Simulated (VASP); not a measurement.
Crystal: KC.

```
CELL_PARAMETERS angstrom
-2.43429 2.43429 2.36865
2.43429 -2.43429 2.36865
2.43429 2.43429 -2.36865
ATOMIC_POSITIONS crystal
K 0.50000 0.50000 0.00000
C 0.00000 0.00000 0.00000
```

The cell was generated, and may not be a known phase.

| Item | Value |
| --- | --- |
| Program | VASP 6.6.1 |
| Task | relaxation of cell and atoms |
| Functional | PBE |
| Potentials or basis | VASP PAW PBE potentials, release 64 (K_sv, C) |
| Cutoff | 600 eV |
| k mesh | 6 × 6 × 6 |
| Occupations | gaussian, width 0.2 eV |
| Spin | no spin polarisation |

At the start: pressure 3.0 GPa; volume 28.07 Å³/atom.

How do energy, volume and symmetry change on relaxing?

Over 9 steps the energy falls by 293.9 meV/atom and the volume is 26.90 Å³/atom (-4.2 %); space group I4/mmm (No. 139, to 0.1 Å) before, Fm-3m (No. 225, to 0.1 Å).

Step by step:
```csv
step,energy change (eV),largest force (eV/Å),pressure (GPa),volume (Å³)
1,0.0000,0.0000,2.95,56.14
2,-0.3642,0.0000,-0.09,60.12
3,-0.4583,0.0000,-1.14,62.44
4,-0.4759,0.0000,-2.42,66.54
5,-0.4899,0.0000,-2.00,64.84
6,-0.4893,0.0000,-1.90,64.53
7,-0.5442,0.0000,-1.47,60.61
8,-0.5849,0.0000,-0.51,55.78
9,-0.5878,0.0000,0.08,53.79
```

Final structure:
```
K C
1.0
    -2.11653    2.11653    3.00193
     2.11653   -2.11653    3.00193
     2.11653    2.11653   -3.00193
K C
1 1
Cartesian
  0.0000 0.0000 3.0019
  2.1165 -2.1165 3.0019
```

Caveat: an odd number of electrons without spin polarisation forces a metal; a magnetic or distorted state may lie lower.

Timing: the PBE cell relaxation behind this (2 atoms in its input) needed 2.9 min on one MPI rank of Intel Xeon 8481C. Command: `mpirun -np 1 vasp_std > vasp.out`. The host was shared with other jobs, which can slow a run.
